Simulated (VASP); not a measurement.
Write the native input for VASP 6.6.1 that does the following.

| Property | Result |
| --- | --- |
| Task | relaxation of cell and atoms |
| Functional | PBEsol |
| Potentials or basis | VASP PAW PBE potentials, release 64 (Ag) |
| Cutoff | 600 eV |
| k mesh | 10 × 10 × 10 |
| Occupations | fermi-dirac, width 0.05 eV |
| Spin | no spin polarisation |
| Target pressure | 5 GPa |
| Dipole correction | no |
| Further INCAR settings | ALGO = Fast; EDIFF = 1e-06; IBRION = 2; EDIFFG = -0.01; NSW = 60; ISIF = 3 |

The structure of Ag lies in POSCAR:

```
Ag
1.0
    1.4730471633      0.8504641763      7.2046500000
   -1.4730471633      0.8504641763      7.2046500000
    0.0000000000     -1.7009283525      7.2046500000
Ag
3
Direct
    0.2222810000      0.2222810000      0.2222810000
    0.7777190000      0.7777190000      0.7777190000
    0.0000000000      0.0000000000      0.0000000000
```

These files were run (other wordings do the same):

INCAR

```
ALGO = Fast
EDIFF = 1E-6
EDIFFG = -0.01
ENCUT = 600
GGA = PS
IBRION = 2
ISIF = 3
ISMEAR = -1
LASPH = True
LCHARG = False
LREAL = False
LWAVE = False
NELM = 80
NSW = 60
PREC = Accurate
PSTRESS = 50.0
SIGMA = 0.05
```

KPOINTS

```
k-points
0
Gamma
  10 10 10
```

Potentials or basis: VASP PAW PBE potentials, release 64 (Ag).

The run is started by

```console
$ cat potpaw_PBE.64/Ag/POTCAR > POTCAR
$ mpirun -np 1 vasp_std > vasp.out
```

It gave:

```
Relaxed volume                                             : 16.06 Å³/atom
Relaxed cell                                               : a = 7.097 Å, b = 7.097 Å, c = 7.097 Å, α = 23.07°, β = 23.07°, γ = 23.07°
Space group after relaxing (to 0.1 Å)                      : R-3m (No. 166)
Energy change on relaxing (the run minimises the enthalpy) : -25.0 meV/atom
Ionic steps                                                : 8
Pressure after relaxing                                    : 5.0 GPa
Band gap on the k mesh                                     : zero (an odd number of electrons rules out a gap without spin polarisation)
```

Caveat: the cell is relaxed towards a set pressure, so the run minimises the enthalpy, not the energy; the PAW data sets were made with another functional, which shifts forces and pressure a little.

Wall time 54 min on 1 thread of Intel(R) Xeon(R) Platinum 8259CL CPU @ 2.50GHz (Skylake/Cascade Lake), on a shared host, peak memory 0.6 GiB.
